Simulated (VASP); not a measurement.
# Li (P6_3/mmc) in VASP: notebook

Runs on Li. Level: PBEsol. Tasks: single point, relaxation of cell and atoms, relaxation of shape and atoms at fixed volume.

All numbers are computed with VASP 6.6.1; they aren't measurements. Logs are shortened: lines on timing, memory, paths and dates and some standing lists are left out, and cuts for length are marked.

### 1 The cell of the first run

It takes space group P6_3/mmc (No. 194, hexagonal). The conventional cell has a = 3.058 Å, b = 3.058 Å, c = 4.998 Å, α = 90.00°, β = 90.00°, γ = 120.00°. Within 4.0 Å of Li (site symmetry -6m2) lie 12 Li at 3.06 Å.

This isn't the form of Li at room conditions, which is bcc.

### 2 Single point, PBEsol

File INCAR:

```
PREC     = Accurate       # precision mode
ENCUT    = 520            # plane-wave cutoff, eV
EDIFF    = 1E-6           # SCF threshold, eV
ISMEAR   = -1             # smearing method
SIGMA    = 0.1            # smearing width, eV
LREAL    = False          # projectors in reciprocal space
LASPH    = True           # aspherical terms in the spheres
NELM     = 100            # most SCF steps
ALGO     = Normal         # electronic algorithm
ISIF     = 2              # what is computed and relaxed
LWAVE    = False          # write WAVECAR
LCHARG   = False          # write CHGCAR
GGA      = PS             # functional
NBANDS   = 10             # bands
```

File KPOINTS:

```
regular mesh
0
Gamma
  14 14 8
```

File POSCAR:

```
Li
1.0
    3.0575567757      0.0000000000      0.0000000000
   -1.5287783879      2.6479218413      0.0000000000
    0.0000000000      0.0000000000      4.9984062956
Li
2
Direct
    0.3333333333      0.6666666667      0.2500000000
    0.6666666667      0.3333333333      0.7500000000
```

Potentials or basis: VASP PAW PBE potentials, release 64 (Li_sv).

Launch:

```bash
$ cat potpaw_PBE.64/Li_sv/POTCAR > POTCAR
$ mpirun -np 1 vasp_std > vasp.out
```

OUTCAR:

```text
PREC = Accurate
   ENCUT = 520
   EDIFF = 1E-6
   ISMEAR = -1
   LREAL = False
   LASPH = True
   NELM = 100
   ISIF = 2
   GGA = PS

 ion  position               nearest neighbor table
   1  0.333  0.667  0.250-
   2  0.667  0.333  0.750-

  LATTYP: Found a hexagonal cell.
 ALAT       =     3.0575567757
 C/A-ratio  =     1.6347713754

  Lattice vectors:

 A1 = (   3.0575567757,   0.0000000000,   0.0000000000)
 A2 = (  -1.5287783879,   2.6479218413,   0.0000000000)
 A3 = (   0.0000000000,   0.0000000000,   4.9984062956)

Analysis of symmetry for initial positions (statically):
=====================================================================
 Subroutine PRICEL returns:
 Original cell was already a primitive cell.

 Routine SETGRP: Setting up the symmetry group for a
 hexagonal supercell.

 Subroutine GETGRP returns: Found 24 space group operations
 (whereof 12 operations were pure point group operations)
 out of a pool of 24 trial point group operations.

The static configuration has the point symmetry D_3d.
 The point group associated with its full space group is D_6h.

Analysis of symmetry for dynamics (positions and initial velocities):
=====================================================================
 Subroutine PRICEL returns:
 Original cell was already a primitive cell.

 Routine SETGRP: Setting up the symmetry group for a
 hexagonal supercell.

 Subroutine GETGRP returns: Found 24 space group operations
 (whereof 12 operations were pure point group operations)
 out of a pool of 24 trial point group operations.

The dynamic configuration has the point symmetry D_3d.
 The point group associated with its full space group is D_6h.

 Subroutine INISYM returns: Found 24 space group operations
 (whereof 12 operations are pure point group operations),
 and found     1 'primitive' translations

----------------------------------------------------------------------------------------

                                     Primitive cell

  volume of cell :      40.4680

  direct lattice vectors                    reciprocal lattice vectors
     3.057556776  0.000000000  0.000000000     0.327058522  0.188827326  0.000000000
    -1.528778388  2.647921841  0.000000000     0.000000000  0.377654651  0.000000000
     0.000000000  0.000000000  4.998406296     0.000000000  0.000000000  0.200063769

  length of vectors
     3.057556776  3.057556776  4.998406296     0.377654651  0.377654651  0.200063769

  position of ions in fractional coordinates (direct lattice)
     0.333333333  0.666666667  0.250000000
     0.666666667  0.333333333  0.750000000

  ion indices of the primitive-cell ions
   primitive index   ion index
                 1           1
                 2           2

----------------------------------------------------------------------------------------

 KPOINTS: regular mesh

Automatic generation of k-mesh.
 Grid dimensions read from file:
 generate k-points for:   14   14    8

 Generating k-lattice:

  Cartesian coordinates                     Fractional coordinates (reciprocal lattice)
     0.023361323  0.013487666  0.000000000     0.071428571  0.000000000  0.000000000
     0.000000000  0.026975332  0.000000000     0.000000000  0.071428571  0.000000000
     0.000000000  0.000000000  0.025007971     0.000000000  0.000000000  0.125000000

  Length of vectors
     0.026975332  0.026975332  0.025007971

  Shift w.r.t. Gamma in fractional coordinates (k-lattice)
     0.000000000  0.000000000  0.000000000

 Subroutine IBZKPT returns following result:
 ===========================================

 Found    120 irreducible k-points:

 Following reciprocal coordinates:
            Coordinates               Weight
  0.000000  0.000000  0.000000      1.000000
  0.071429 -0.000000  0.000000      6.000000
  0.142857 -0.000000  0.000000      6.000000
  0.214286 -0.000000  0.000000      6.000000
  0.285714 -0.000000  0.000000      6.000000
  0.357143 -0.000000  0.000000      6.000000
[... 16 lines left out ...]
  0.285714  0.285714  0.000000      6.000000
  0.357143  0.285714  0.000000      6.000000
 [... further k-points ...]
   k-points           NKPTS =    120   k-points in BZ     NKDIM =    120   number of bands    NBANDS=     10
   number of dos      NEDOS =    301   number of ions     NIONS =      2
   total plane-waves  NPLWV =  23040
   dimension x,y,z NGX =    24 NGY =   24 NGZ =   40
   dimension x,y,z NGXF=    48 NGYF=   48 NGZF=   80
   ions per type =               2
   NGX,Y,Z   is equivalent  to a cutoff of  13.05, 13.05, 13.30 a.u.
   NGXF,Y,Z  is equivalent  to a cutoff of  26.10, 26.10, 26.61 a.u.
 SYSTEM =  unknown system
   PREC   = accura    normal or accurate (medium, high low for compatibility)
   ISTART =      0    job   : 0-new  1-cont  2-samecut
   ICHARG =      2    charge: 1-file 2-atom 10-const
   ISPIN  =      1    spin polarized calculation?
   LNONCOLLINEAR =      F non collinear calculations
   LSORBIT =      F    spin-orbit coupling
   LASPH  =      T    aspherical Exc in radial PAW
   ENCUT  =  520.0 eV  38.22 Ry    6.18 a.u.   5.69  5.69  9.29*2*pi/ulx,y,z
   NELM   =    100;   NELMIN=  2; NELMDL= -5     # of ELM steps
   EDIFF  = 0.1E-05   stopping-criterion for ELM
   LREAL  =      F    real-space projection
   EDIFFG = 0.1E-04   stopping-criterion for IOM
   NSW    =      0    number of steps for IOM
   IBRION =     -1    ionic relax: 0-MD 1-quasi-New 2-CG
   NFREE  =      0    steps in history (QN), initial steepest desc. (CG)
   ISIF   =      2    stress and relaxation
   ISYM   =      2    0-nonsym 1-usesym 2-fastsym
   POTIM  = 0.5000    time-step for ionic-motion
   TEBEG  =    0.0;   TEEND  =   0.0 temperature during run
   PSTRESS=    0.0 pullay stress
   NELECT =       6.0000    total number of electrons
   NUPDOWN=      -1.0000    fix difference up-down
   EMIN   =  10.00;   EMAX   =-10.00  energy-range for DOS
   EFERMI =   0.00;   METHOD = LEGACY
   ISMEAR =    -1;   SIGMA  =   0.10  broadening in eV -4-tet -1-fermi 0-gaus
   EFERMI_NEDOS =   21; number of points for ismear=-14 and -15
   IALGO  =     38    algorithm
   IMIX   =      4    mixing-type and parameters
     AMIX     =   0.40;   BMIX     =  1.00
     AMIX_MAG =   1.60;   BMIX_MAG =  1.00
  volume/ion in A,a.u.               =      20.23       136.55
  Fermi-wavevector in a.u.,A,eV,Ry     =   0.866473  1.637396 10.214911  0.750775
  Thomas-Fermi vector in A             =   1.984867
   LORBIT       =      0    0 simple, 1 ext, 2 COOP (PROOUT), +10 PAW based schemes
   GGA     = PS    functional components
   LHFCALC =     F    Hartree Fock is set to
   AEXX    =    0.0000 exact exchange contribution
   IVDW    =     0    specifies the selected vdW correction
   LEPSILON=     F    determine dielectric tensor
   LRPA    =     F    only Hartree local field effects (RPA)
 non-spin polarized calculation
  energy-cutoff  :      520.00
  volume of cell :       40.47
 maximum number of plane-waves:      1108
 NGX is ok and might be reduce to    24

 number of electron       6.0000000 magnetization

 Free energy of the ion-electron system (eV)
  ---------------------------------------------------
  ext. energy  EPLUGINS =         0.00000000
  ---------------------------------------------------
  free energy    TOTEN  =        -3.95166201 eV

  energy without entropy =       -3.92093097  energy(sigma->0) =       -3.93629649

 E-fermi :   0.6156     XC(G=0):  -7.0220

 val. band max:        0.6076536685   @ k =   0.0000   0.0000   0.0000
 cond. band min:       0.6269570290   @ k =   0.1429  -0.0000   0.1250
 fundamental gap:      0.0193033605
 Fermi energy:         0.6156246103

 k-point     1 :       0.0000    0.0000    0.0000
  band No.  band energies     occupation
      1     -45.2779      2.00000
      2     -45.2589      2.00000
      3      -2.9258      2.00000
      4       0.6077      1.03983
      5       3.5613      0.00000
      6      13.1293      0.00000
      7      13.1293      0.00000
      8      14.5267      0.00000
      9      14.5267      0.00000
     10      15.1263      0.00000

 k-point     2 :       0.0714   -0.0000    0.0000
  band No.  band energies     occupation
      1     -45.2771      2.00000
      2     -45.2584      2.00000
      3      -2.8446      2.00000
      4       0.7150      0.54033
      5       3.5918      0.00000
      6      12.2392      0.00000
      7      12.5186      0.00000
      8      14.5081      0.00000
      9      14.9049      0.00000
     10      15.0384      0.00000

 k-point     3 :       0.1429   -0.0000    0.0000
  band No.  band energies     occupation
      1     -45.2747      2.00000
      2     -45.2572      2.00000
      3      -2.6010      2.00000
      4       1.0368      0.02922
      5       3.6759      0.00000
      6      10.4986      0.00000
      7      11.5683      0.00000
      8      14.4059      0.00000
      9      14.5364      0.00000
     10      14.9848      0.00000

 k-point     4 :       0.2143   -0.0000    0.0000
  band No.  band energies     occupation
      1     -45.2712      2.00000
      2     -45.2557      2.00000
      3      -2.1947      2.00000
      4       1.5720      0.00014
      5       3.7737      0.00000
      6       8.7281      0.00000
      7      10.7061      0.00000
      8      13.1275      0.00000
      9      13.2378      0.00000
     10      14.5183      0.00000

 k-point     5 :       0.2857   -0.0000    0.0000
  band No.  band energies     occupation
      1     -45.2671      2.00000
      2     -45.2542      2.00000
      3      -1.6272      2.00000
      4       2.3182      0.00000
      5       3.7459      0.00000
      6       7.3020      0.00000
      7      10.0094      0.00000
      8      11.2179      0.00000
      9      11.6036      0.00000
     10      14.0681      0.00000

 k-point     6 :       0.3571   -0.0000    0.0000
  band No.  band energies     occupation
      1     -45.2630      2.00000
      2     -45.2530      2.00000
      3      -0.9056      2.00000
      4       3.2691      0.00000
      5       3.2794      0.00000
      6       6.6102      0.00000
      7       9.3156      0.00000
      8       9.5027      0.00000
      9      10.1724      0.00000
     10      13.6510      0.00000
[... 183 lines left out ...]
 k-point    21 :       0.2857    0.2143    0.0000
  band No.  band energies     occupation
      1     -45.2588      2.00000
      2     -45.2524      2.00000
      3       0.0863      1.99000
      4       3.4908      0.00000
      5       4.5230      0.00000
      6       4.7642      0.00000
      7       7.1819      0.00000
      8       8.9099      0.00000
      9      11.0877      0.00000
     10      11.2467      0.00000

 k-point    22 :       0.3571    0.2143    0.0000
  band No.  band energies     occupation
      1     -45.2566      2.00000
      2     -45.2527      2.00000
      3       0.9765      0.05272
      4       2.4798      0.00000
      5       4.6740      0.00000
      6       5.6831      0.00000
      7       6.9366      0.00000
      8       7.4556      0.00000
      9      10.7582      0.00000
     10      10.8794      0.00000

 k-point    23 :       0.2857    0.2857    0.0000
  band No.  band energies     occupation
      1     -45.2563      2.00000
      2     -45.2527      2.00000
      3       0.9712      0.05556
      4       3.4435      0.00000
      5       3.4811      0.00000
      6       5.6308      0.00000
      7       6.9557      0.00000
      8       8.1630      0.00000
      9       9.7931      0.00000
     10      11.1358      0.00000

 k-point    24 :       0.3571    0.2857    0.0000
  band No.  band energies     occupation
      1     -45.2549      2.00000
      2     -45.2533      2.00000
      3       1.7048      0.00004
      4       2.5835      0.00000
      5       3.4443      0.00000
      6       6.5902      0.00000
      7       6.8976      0.00000
      8       7.2910      0.00000
      9       9.3926      0.00000
     10      11.0649      0.00000

 [... further k-points ...]

------------------------ aborting loop because EDIFF is reached ----------------------------------------

  FORCE on cell =-STRESS in cart. coord.  units (eV):
  Direction    XX          YY          ZZ          XY          YZ          ZX
  --------------------------------------------------------------------------------------
  -------------------------------------------------------------------------------------
  Total       -0.0224918     -0.0224918     -0.0205947      0.0000000      0.0000000     -0.0000000
  in kB       -0.8904793     -0.8904793     -0.8153683      0.0000000      0.0000000     -0.0000000
  external PRESSURE =      -0.8654423 kB  Pullay stress =       0.0000000 kB

 VOLUME and BASIS-vectors are now :
 -----------------------------------------------------------------------------
  energy-cutoff  :      520.00
  volume of cell :       40.47
      direct lattice vectors                 reciprocal lattice vectors
     3.057556776  0.000000000  0.000000000     0.327058522  0.188827326  0.000000000
    -1.528778388  2.647921841  0.000000000     0.000000000  0.377654651  0.000000000
     0.000000000  0.000000000  4.998406296     0.000000000  0.000000000  0.200063769

 POSITION                                       TOTAL-FORCE (eV/Angst)
 -----------------------------------------------------------------------------------
     -0.00000      1.76528      1.24960        -0.000000     -0.000000      0.000000
      1.52878      0.88264      3.74880         0.000000      0.000000      0.000000
 -----------------------------------------------------------------------------------
    total drift:                               -0.000000      0.000000     -0.000000

  FREE ENERGIE OF THE ION-ELECTRON SYSTEM (eV)
  ---------------------------------------------------
  free  energy   TOTEN  =        -3.9516620138 eV

  energy  without entropy=       -3.9209309690  energy(sigma->0) =       -3.93629649
```

Run time: 15 s. Hardware: 1 thread of Intel Xeon 8481C, shared host; peak memory 0.17 GiB.

Results:

| Quantity | Value |
| --- | --- |
| Free energy | -3.9517 eV |
| Band gap on the k mesh | zero (bands 3 and 4 overlap by 4.36 eV) |

Levels at points of the mesh, in eV from the Fermi level:
```csv
k point,band 1,band 2,band 3,band 4,band 5,band 6
"(0.00, 0.00, 0.00)",-45.89,-45.87,-3.54,-0.01,2.95,12.51
"(0.50, 0.00, 0.00)",-45.87,-45.87,-0.07,1.06,4.70,5.85
"(0.00, 0.00, 0.50)",-45.88,-45.88,-2.43,-2.43,7.99,7.99
"(0.50, 0.00, 0.50)",-45.87,-45.87,0.70,0.70,3.53,3.53
```

Caveat: the cutoff is under 1.25 times the usual one of these potentials, so pressure, stress and relaxed cells hold a basis-set (Pulay) error; the PAW data sets were made with another functional, which shifts forces and pressure a little.

(Part 1 of 2 ends here.)

The gap in the log of VASP goes by the Fermi energy; the results here count the filled bands.